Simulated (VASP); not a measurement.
# Pb in VASP: relaxation of the atoms with PBE

Aim: the relaxation of the atoms of Pb with PBE.

Program: VASP 6.6.1. These are calculated values, not measurements. Logs are shortened: lines on timing, memory, paths and dates and some standing lists are left out, and cuts for length are marked.

## Step 1: The cell of the first run

The cell holds a slab with vacuum, 3 atoms: a = 5.657 Å, b = 5.657 Å, c = 18.309 Å, α = 90.00°, β = 90.00°, γ = 120.00°.

## Step 2: Relaxation of the atoms, PBE

Input file INCAR:

```
SYSTEM = Pb
PREC     = Accurate       ! precision mode
ENCUT    = 520            ! plane-wave cutoff, eV
EDIFF    = 1E-6           ! SCF threshold, eV
ISMEAR   = -1             ! smearing method
SIGMA    = 0.08           ! smearing width, eV
LREAL    = .FALSE.        ! projectors in reciprocal space
LASPH    = .TRUE.         ! aspherical terms in the spheres
NELM     = 80             ! most SCF steps
ALGO     = Normal         ! electronic algorithm
ISIF     = 2              ! what is computed and relaxed
LWAVE    = .FALSE.        ! write WAVECAR
LCHARG   = .FALSE.        ! write CHGCAR
LDIPOL   = .TRUE.       
IDIPOL   = 3            
DIPOL    = 0.5 0.5 0.500
GGA      = PE             ! functional
IBRION   = 2              ! ionic algorithm
NSW      = 60             ! ionic steps
EDIFFG   = -0.01          ! ionic threshold
```

Input file KPOINTS:

```
regular mesh
0
G
  8 8 1
  0 0 0
```

Input file POSCAR:

```
Pb
1.0
    5.6565235105      0.0000000000      0.0000000000
   -2.8282617552      4.8986930572      0.0000000000
    0.0000000000      0.0000000000     18.3093000000
Pb
3
Direct
    0.1666666665      0.3333333335      0.4369373474
    0.5000000005      0.9999999995      0.4999999998
    0.8333333335      0.6666666665      0.5630626526
```

Potentials or basis: VASP PAW PBE potentials, release 64 (Pb_d).

The run is started by

```sh
$ cat potpaw_PBE.64/Pb_d/POTCAR > POTCAR
$ mpirun -np 1 vasp_std > vasp.out
```

OUTCAR:

```text
SYSTEM = Pb
   PREC = Accurate
   ENCUT = 520
   EDIFF = 1E-6
   ISMEAR = -1
   LREAL = .FALSE.
   LASPH = .TRUE.
   NELM = 80
   ISIF = 2
   GGA = PE
   IBRION = 2
   NSW = 60
   EDIFFG = -0.01

 ion  position               nearest neighbor table
   1  0.167  0.333  0.437-   2 3.46   2 3.46   2 3.46   3 4.00   3 4.00   3 4.00
   2  0.500  1.000  0.500-   1 3.46   1 3.46   3 3.46   3 3.46   3 3.46   1 3.46
   3  0.833  0.667  0.563-   2 3.46   2 3.46   2 3.46   1 4.00   1 4.00   1 4.00

  LATTYP: Found a hexagonal cell.
 ALAT       =     5.6565235105
 C/A-ratio  =     3.2368467957

  Lattice vectors:

 A1 = (   5.6565235105,   0.0000000000,   0.0000000000)
 A2 = (  -2.8282617552,   4.8986930572,   0.0000000000)
 A3 = (   0.0000000000,   0.0000000000,  18.3093000000)

Analysis of symmetry for initial positions (statically):
=====================================================================
 Subroutine PRICEL returns:
 Original cell was already a primitive cell.

 Routine SETGRP: Setting up the symmetry group for a
 hexagonal supercell.

 Subroutine GETGRP returns: Found 12 space group operations
 (whereof  4 operations were pure point group operations)
 out of a pool of 24 trial point group operations.

The static configuration has the point symmetry C_2h.
 The point group associated with its full space group is D_3d.

Analysis of symmetry for dynamics (positions and initial velocities):
=====================================================================
 Subroutine PRICEL returns:
 Original cell was already a primitive cell.

 Routine SETGRP: Setting up the symmetry group for a
 hexagonal supercell.

 Subroutine GETGRP returns: Found 12 space group operations
 (whereof  4 operations were pure point group operations)
 out of a pool of 24 trial point group operations.

The dynamic configuration has the point symmetry C_2h.
 The point group associated with its full space group is D_3d.

 Subroutine INISYM returns: Found 12 space group operations
 (whereof  4 operations are pure point group operations),
 and found     1 'primitive' translations

----------------------------------------------------------------------------------------

                                     Primitive cell

  volume of cell :     507.3429

  direct lattice vectors                    reciprocal lattice vectors
     5.656523510  0.000000000  0.000000000     0.176787031  0.102068040  0.000000000
    -2.828261755  4.898693057  0.000000000     0.000000000  0.204136080  0.000000000
     0.000000000  0.000000000 18.309300000     0.000000000  0.000000000  0.054617053

  length of vectors
     5.656523510  5.656523510 18.309300000     0.204136080  0.204136080  0.054617053

  position of ions in fractional coordinates (direct lattice)
     0.166666666  0.333333334  0.436937347
     0.500000001  0.999999999  0.500000000
     0.833333334  0.666666666  0.563062653

  ion indices of the primitive-cell ions
   primitive index   ion index
                 1           1
                 2           2
                 3           3

----------------------------------------------------------------------------------------

 KPOINTS: regular mesh

Automatic generation of k-mesh.
 Grid dimensions read from file:
 generate k-points for:    8    8    1

 Generating k-lattice:

  Cartesian coordinates                     Fractional coordinates (reciprocal lattice)
     0.022098379  0.012758505  0.000000000     0.125000000  0.000000000  0.000000000
     0.000000000  0.025517010  0.000000000     0.000000000  0.125000000  0.000000000
     0.000000000  0.000000000  0.054617053     0.000000000  0.000000000  1.000000000

  Length of vectors
     0.025517010  0.025517010  0.054617053

  Shift w.r.t. Gamma in fractional coordinates (k-lattice)
     0.000000000  0.000000000  0.000000000

 Subroutine IBZKPT returns following result:
 ===========================================

 Found     10 irreducible k-points:

 Following reciprocal coordinates:
            Coordinates               Weight
  0.000000  0.000000  0.000000      1.000000
  0.125000 -0.000000  0.000000      6.000000
  0.250000 -0.000000  0.000000      6.000000
  0.375000 -0.000000  0.000000      6.000000
  0.500000 -0.000000  0.000000      3.000000
  0.125000  0.125000  0.000000      6.000000
  0.250000  0.125000  0.000000     12.000000
  0.375000  0.125000  0.000000     12.000000
  0.250000  0.250000  0.000000      6.000000
  0.375000  0.250000  0.000000      6.000000
   k-points           NKPTS =     10   k-points in BZ     NKDIM =     10   number of bands    NBANDS=     25
   number of dos      NEDOS =    301   number of ions     NIONS =      3
   total plane-waves  NPLWV = 246960
   dimension x,y,z NGX =    42 NGY =   42 NGZ =  140
   dimension x,y,z NGXF=    84 NGYF=   84 NGZF=  280
   ions per type =               3
   NGX,Y,Z   is equivalent  to a cutoff of  12.34, 12.34, 12.71 a.u.
   NGXF,Y,Z  is equivalent  to a cutoff of  24.69, 24.69, 25.42 a.u.
 SYSTEM =  Pb
   PREC   = accura    normal or accurate (medium, high low for compatibility)
   ISTART =      0    job   : 0-new  1-cont  2-samecut
   ICHARG =      2    charge: 1-file 2-atom 10-const
   ISPIN  =      1    spin polarized calculation?
   LNONCOLLINEAR =      F non collinear calculations
   LSORBIT =      F    spin-orbit coupling
   LASPH  =      T    aspherical Exc in radial PAW
   ENCUT  =  520.0 eV  38.22 Ry    6.18 a.u.  10.52 10.52 34.04*2*pi/ulx,y,z
   NELM   =     80;   NELMIN=  2; NELMDL= -5     # of ELM steps
   EDIFF  = 0.1E-05   stopping-criterion for ELM
   LREAL  =      F    real-space projection
   EDIFFG = -.1E-01   stopping-criterion for IOM
   NSW    =     60    number of steps for IOM
   IBRION =      2    ionic relax: 0-MD 1-quasi-New 2-CG
   NFREE  =      1    steps in history (QN), initial steepest desc. (CG)
   ISIF   =      2    stress and relaxation
   ISYM   =      2    0-nonsym 1-usesym 2-fastsym
   POTIM  = 0.5000    time-step for ionic-motion
   TEBEG  =    0.0;   TEEND  =   0.0 temperature during run
   PSTRESS=    0.0 pullay stress
   NELECT =      42.0000    total number of electrons
   NUPDOWN=      -1.0000    fix difference up-down
   EMIN   =  10.00;   EMAX   =-10.00  energy-range for DOS
   EFERMI =   0.00;   METHOD = LEGACY
   ISMEAR =    -1;   SIGMA  =   0.08  broadening in eV -4-tet -1-fermi 0-gaus
   EFERMI_NEDOS =   21; number of points for ismear=-14 and -15
   IALGO  =     38    algorithm
   IMIX   =      4    mixing-type and parameters
     AMIX     =   0.40;   BMIX     =  1.00
     AMIX_MAG =   1.60;   BMIX_MAG =  1.00
  volume/ion in A,a.u.               =     169.11      1141.24
  Fermi-wavevector in a.u.,A,eV,Ry     =   0.713495  1.348309  6.926381  0.509075
  Thomas-Fermi vector in A             =   1.801147
   LORBIT       =      0    0 simple, 1 ext, 2 COOP (PROOUT), +10 PAW based schemes
   GGA     = PE    functional components
   LHFCALC =     F    Hartree Fock is set to
   AEXX    =    0.0000 exact exchange contribution
   IVDW    =     0    specifies the selected vdW correction
   LEPSILON=     F    determine dielectric tensor
   LRPA    =     F    only Hartree local field effects (RPA)
 conjugate gradient relaxation of ions
 non-spin polarized calculation
  energy-cutoff  :      520.00
  volume of cell :      507.34
 maximum number of plane-waves:     13716
   NGX = 21   NGY = 21   NGZ = 69

 dipolmoment           0.000000      0.000000     -0.000000 electrons x Angstroem

--------------------------------------- Ionic step        1  -------------------------------------------

 number of electron      41.9999989 magnetization

 Free energy of the ion-electron system (eV)
  ---------------------------------------------------
  ext. energy  EPLUGINS =         0.00000000
  ---------------------------------------------------
  free energy    TOTEN  =        -8.77160053 eV

  energy without entropy =       -8.68098841  energy(sigma->0) =       -8.72629447

------------------------ aborting loop because EDIFF is reached ----------------------------------------

  FORCE on cell =-STRESS in cart. coord.  units (eV):
  Direction    XX          YY          ZZ          XY          YZ          ZX
  --------------------------------------------------------------------------------------
  -------------------------------------------------------------------------------------
  Total       -4.7196196     -4.7196196     -1.4521238     -0.0000000     -0.0000000      0.0000000
  in kB      -14.9044520    -14.9044520     -4.5857743     -0.0000000     -0.0000000      0.0000000
  external PRESSURE =     -11.4648927 kB  Pullay stress =       0.0000000 kB
[... 92 lines left out ...]
  FREE ENERGIE OF THE ION-ELECTRON SYSTEM (eV)
  ---------------------------------------------------
  free  energy   TOTEN  =        -8.9092098719 eV

  energy  without entropy=       -8.8263536008  energy(sigma->0) =       -8.86778174

[... ionic steps 4 to 16 ...]

--------------------------------------- Ionic step       17  -------------------------------------------

 number of electron      41.9999983 magnetization

------------------------ aborting loop because EDIFF is reached ----------------------------------------

  FORCE on cell =-STRESS in cart. coord.  units (eV):
  Direction    XX          YY          ZZ          XY          YZ          ZX
  --------------------------------------------------------------------------------------
  -------------------------------------------------------------------------------------
  Total       -0.2457210     -0.2457210     -0.0329924     -0.0000000     -0.0000000     -0.0000000
  in kB       -0.7759813     -0.7759813     -0.1041892     -0.0000000     -0.0000000     -0.0000000
  external PRESSURE =      -0.5520506 kB  Pullay stress =       0.0000000 kB
[... 59 lines left out ...]
  energy  without entropy=       -9.2481836478  energy(sigma->0) =       -9.27085562

--------------------------------------- Ionic step       19  -------------------------------------------

 number of electron      41.9999983 magnetization

 dipolmoment           0.000000      0.000000      0.000000 electrons x Angstroem

 Free energy of the ion-electron system (eV)
  ---------------------------------------------------
  ext. energy  EPLUGINS =         0.00000000
  ---------------------------------------------------
  free energy    TOTEN  =        -9.29359390 eV

  energy without entropy =       -9.24817460  energy(sigma->0) =       -9.27088425

 E-fermi :  -1.9354     XC(G=0):  -2.6410

 val. band max:       -2.0201762251   @ k =   0.1250  -0.0000   0.0000
 cond. band min:      -1.8374349809   @ k =   0.3750   0.2500   0.0000
 fundamental gap:      0.1827412442
 Fermi energy:        -1.9354119559

 k-point     1 :       0.0000    0.0000    0.0000
  band No.  band energies     occupation
      1     -19.1253      2.00000
      2     -19.0790      2.00000
      3     -19.0790      2.00000
      4     -19.0089      2.00000
      5     -19.0089      2.00000
      6     -19.0043      2.00000
[... 269 lines left out ...]
     24      -0.7327      0.00000
     25       2.4864      0.00000

------------------------ aborting loop because EDIFF is reached ----------------------------------------

 vacuum level on the upper side and lower side of the slab       (xc-potential included)        -0.022        -0.022

  FORCE on cell =-STRESS in cart. coord.  units (eV):
  Direction    XX          YY          ZZ          XY          YZ          ZX
  --------------------------------------------------------------------------------------
  -------------------------------------------------------------------------------------
  Total       -0.2525911     -0.2525911     -0.0244890     -0.0000000      0.0000000     -0.0000000
  in kB       -0.7976769     -0.7976769     -0.0773358     -0.0000000      0.0000000     -0.0000000
  external PRESSURE =      -0.5575632 kB  Pullay stress =       0.0000000 kB

 VOLUME and BASIS-vectors are now :
 -----------------------------------------------------------------------------
  energy-cutoff  :      520.00
  volume of cell :      507.34
      direct lattice vectors                 reciprocal lattice vectors
     5.656523510  0.000000000  0.000000000     0.176787031  0.102068040  0.000000000
    -2.828261755  4.898693057  0.000000000     0.000000000  0.204136080  0.000000000
     0.000000000  0.000000000 18.309300000     0.000000000  0.000000000  0.054617053
[... 9 lines left out ...]
  FREE ENERGIE OF THE ION-ELECTRON SYSTEM (eV)
  ---------------------------------------------------
  free  energy   TOTEN  =        -9.2935939033 eV

  energy  without entropy=       -9.2481746044  energy(sigma->0) =       -9.27088425

 reached required accuracy - stopping structural energy minimisation

 vacuum level on the upper side and lower side of the slab         2.026         2.026
```

It took 36 min on 1 thread of Oxide Virtual Turin-like, shared host; peak memory 0.58 GiB.

What came out:

- Free energy: -9.2936 eV
- Energy gained by relaxing: 174.0 meV/atom
- Ionic steps: 19
- Largest force after relaxing: 0.004 eV/Å
- Band gap on the k mesh: zero (bands 21 and 22 overlap by 1.27 eV)

Forces on the atoms (eV/Å):
```
Pb   0.000  0.000  0.004
Pb   0.000  0.000  0.000
Pb   0.000  0.000 -0.004
```

Step by step:
```csv
step,energy change (eV),largest force (eV/Å),pressure (GPa)
1,0.0000,0.6087,-1.15
2,-0.0354,0.5972,-1.11
3,-0.1376,0.5564,-0.99
4,-0.3072,0.3999,-0.73
5,-0.5050,0.1529,-0.18
6,-0.4720,0.1950,0.10
7,0.6947,0.9958,-1.62
8,-0.5209,0.0413,-0.09
9,-0.5218,0.0192,-0.05
10,-0.5218,0.0140,-0.05
11,-0.5218,0.0163,-0.05
12,-0.5218,0.0164,-0.05
13,-0.5218,0.0157,-0.05
14,-0.5218,0.0141,-0.05
15,-0.5218,0.0137,-0.05
16,-0.5219,0.0109,-0.05
17,-0.5219,0.0145,-0.06
18,-0.5219,0.0107,-0.06
19,-0.5220,0.0045,-0.06
```

Final structure:
```
CELL_PARAMETERS angstrom
5.65652 0.00000 0.00000
-2.82826 4.89869 0.00000
0.00000 0.00000 18.30930
ATOMIC_POSITIONS crystal
Pb 0.16667 0.33333 0.52158
Pb 0.50000 0.00000 0.50000
Pb 0.83333 0.66667 0.47842
```

Caveat: spin-orbit coupling is left out, which moves the levels of the heavy elements.
